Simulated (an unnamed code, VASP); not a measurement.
One calculation of Pt, two programs

The input INCAR:

```
SYSTEM = Pt
  PREC = Accurate
  ENCUT = 520
  EDIFF = 1E-7
  ISMEAR = 0
  SIGMA = 0.15
  LREAL = .False.
  LASPH = .True.
  NELM = 80
  ALGO = Normal
  ISIF = 2
  LWAVE = .False.
  LCHARG = .True.
  LELF = .True.
  LVHAR = .True.
  NBANDS = 11
```

File KPOINTS:

```
Automatic mesh
0
Gamma
  20 20 20
  0 0 0
```

File POSCAR:

```
Pt
1.0
   -0.0973383644      1.8591627604      1.8591627604
    1.8591627604     -0.0973383644      1.8591627604
    1.8591627604      1.8591627604     -0.0973383644
Pt
1
Direct
    0.0000000000      0.0000000000      0.0000000000
```

Input for the unnamed code:

```yaml
crystal:
  lattice:
    - [-0.0973383644, 1.8591627604, 1.8591627604]
    - [1.8591627604, -0.0973383644, 1.8591627604]
    - [1.8591627604, 1.8591627604, -0.0973383644]
  atoms:
    - { symbol: Pt, position: [0.0, 0.0, 0.0] }
basis:
  ecutwfc: 420
kpoints:
  mp_grid: { grid: [20, 20, 20] }
hamiltonian:
  xc: lda
  pseudopotentials: { kind: paw, paw: { folder: soft_1 } }
scf:
  occupations: { method: gaussian, width: 0.15 }
output:
  forces: true
  stress: true
  eigenvalues: true
```

Change from the starting cell: equal engineering shear yz, xz and xy -0.0500, equal normal strain along x, y and z -0.0200.

Alike in both runs: task single point; functional LDA; k mesh 20 × 20 × 20; occupations gaussian, width 0.15 eV; no spin polarisation.

```csv
,VASP,unnamed code
version,VASP 6.6.1,unnamed code
potentials or method,"VASP PAW LDA potentials, release 64 (Pt), cutoff 520 eV","scalar-relativistic, plane waves, PAW"
valence electrons in the cell,10,18
```

|  | VASP | unnamed code | unnamed code less VASP |
| --- | --- | --- | --- |
| gap on the k mesh at the Fermi level (eV) | none | none | - |
| pressure (GPa) | 26.1 | 25.1 | -1.07 |
| traceless stress, the component that is largest in VASP (GPa) | 6.67 | 6.56 | -0.106 |

LDA's correlation is that of Perdew and Zunger in VASP and of Perdew and Wang (1992) in the unnamed code. A gap of «none» marks a metal or a gap that the smearing closes. VASP's potentials hold 10 valence electrons a cell and the unnamed code's 18, so a difference there can come from the potentials and not from the codes.

Spin-orbit coupling is off throughout.

Run times:

- unnamed code: 4.3 s of wall time on 1 thread of an Intel Xeon 6975P-C (Granite Rapids), started by `dft run input.yaml --threads 1 --pin off --max-ram 2048MiB --backend cpu --events-out ev --progress --plain --runs-dir out`.

Each run was timed once on a host shared with other jobs, which can slow it. A time includes anything else that the run computed. The unnamed code was a development build.
